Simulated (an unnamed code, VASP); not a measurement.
# One calculation of BaY3Si, two programs

The input INCAR:

```
SYSTEM = BaY3Si
ALGO = Normal
EDIFF = 1E-6
EDIFFG = -0.04
ENCUT = 600
GGA = PE
IBRION = 2
ISIF = 3
ISMEAR = 0
LASPH = .TRUE.
LCHARG = .FALSE.
LREAL = .FALSE.
LWAVE = .FALSE.
NELM = 60
NSW = 90
PREC = Accurate
SIGMA = 0.1
```

File KPOINTS:

```
k-points
0
G
  6 6 2
  0 0 0
```

Contents of POSCAR:

```
BaY3Si
1.0
    4.3502217400      0.0000000000      0.0000000000
   -2.1751108700      3.7674025400      0.0000000000
    0.0000000000      0.0000000000      8.3562459100
Ba Y Si
1 3 1
Direct
    0.6666666700      0.3333333300      0.5000000000
    0.3333333300      0.6666666700      0.5000000000
    0.6666666700      0.3333333300      0.1809672000
    0.6666666700      0.3333333300      0.8190328000
    0.3333333300      0.6666666700      0.0000000000
```

Input for the unnamed code:

```yaml
crystal:
  lattice:
    - [4.35022174, 0.0, 0.0]
    - [-2.17511087, 3.76740254, 0.0]
    - [0.0, 0.0, 8.35624591]
  atoms:
    - { symbol: Ba, position: [0.66666667, 0.33333333, 0.5] }
    - { symbol: "Y", position: [0.33333333, 0.66666667, 0.5] }
    - { symbol: "Y", position: [0.66666667, 0.33333333, 0.1809672] }
    - { symbol: "Y", position: [0.66666667, 0.33333333, 0.8190328] }
    - { symbol: Si, position: [0.33333333, 0.66666667, 0.0] }
basis:
  ecutwfc: 420
kpoints:
  mp_grid: { grid: [6, 6, 2] }
hamiltonian:
  xc: pbe
scf:
  occupations: { method: gaussian, width: 0.1 }
  lower_state_search: "off"
output:
  forces: true
  stress: true
  eigenvalues: true
relax:
  adjacent_minimum: "off"
  f_tol: 0.04
  max_steps: 70
  cell: { stress_tol: 0.4 }
```

Alike in both runs: task relaxation of cell and atoms; functional PBE; k mesh 6 × 6 × 2; occupations gaussian, width 0.1 eV; no spin polarisation.

|  | VASP | unnamed code |
| --- | --- | --- |
| version | VASP 6.6.1 | unnamed code |
| potentials or method | VASP PAW PBE potentials, release 64 (Ba_sv, Y_sv, Si), cutoff 600 eV | scalar-relativistic, plane waves, PAW |
| valence electrons in the cell | 47 | 47 |

|  | VASP | unnamed code | unnamed code less VASP |
| --- | --- | --- | --- |
| gap on the k mesh at the Fermi level, each at its own relaxed structure (eV) | none | none | - |
| relaxed volume (Å³/atom) | 35.00 | 34.37 | -0.631 |
| relaxed cell length with the largest relative difference (Å) | 4.762 | 4.720 | -0.0412 |

A gap of «none» marks a metal or a gap that the smearing closes.

The k mesh is coarse, so the values compare programs but aren't converged. Spin-orbit coupling is off throughout. Noted on VASP's run: the volume moved by over 15 %.

Time and hardware:

- unnamed code: 37 s of wall time on 1 thread of an Arm Neoverse V2, started by `dft run input.yaml --threads 1 --pin off --max-ram 2560MiB --backend cpu --events-out ev --progress --plain --runs-dir out`.

Each run was timed once on a shared host, so it is rough. The unnamed code's time covers its whole relaxation, of 6 steps. The unnamed code was a development build.
